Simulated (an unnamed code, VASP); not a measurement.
# Two plane-wave programs on InSe

```
In Se
1.0
     4.04360    0.00000    0.00000
    -2.02180    3.50186    0.00000
     0.00000    0.00000   16.76153
In Se
4 4
Direct
  0.33333 0.66667 0.16651
  0.66667 0.33333 0.66651
  0.33333 0.66667 0.33349
  0.66667 0.33333 0.83349
  0.33333 0.66667 0.59024
  0.66667 0.33333 0.09024
  0.33333 0.66667 0.90976
  0.66667 0.33333 0.40976
```

Alike in both runs: functional PBE; dispersion D3(BJ); k mesh 6 × 6 × 2; occupations gaussian, width 0.1 eV; no spin polarisation.

The unnamed code relaxed the structure, and its values are those at the end. VASP's run is a single point on that final structure, the one shown.

|  | VASP | unnamed code |
| --- | --- | --- |
| version | VASP 6.6.1 | unnamed code |
| potentials or method | VASP PAW PBE potentials, release 64 (In_d, Se) | scalar-relativistic, plane waves, PAW |
| plane-wave cutoff (eV) | 520 | 420 |
| valence electrons in the cell | 76 | 116 |

```tsv
	VASP	unnamed code	unnamed code less VASP
gap on the k mesh at the Fermi level (eV)	0.31	0.32	+0.013
least direct gap on the mesh (eV)	0.31	0.32	+0.013
pressure (GPa)	-0.1	-0.1	-0.04
rms of the force components (eV/Å)	0.022	0.014	-0.0079
```

VASP's potentials hold 76 valence electrons a cell and the unnamed code's 116, so a difference there can come from the potentials and not from the codes.

How long it took:

- unnamed code: 18 s of wall time on 4 threads of an Intel Xeon Platinum 8259CL (Skylake/Cascade Lake), started by `dft run input.yaml --threads 4 --pin off --max-ram 10240MiB --backend cpu --events-out ev --progress --plain --runs-dir out`.

Each run was timed once on a host shared with other jobs, which can slow it. The unnamed code's time covers its whole relaxation, of 5 steps. The unnamed code was a development build.
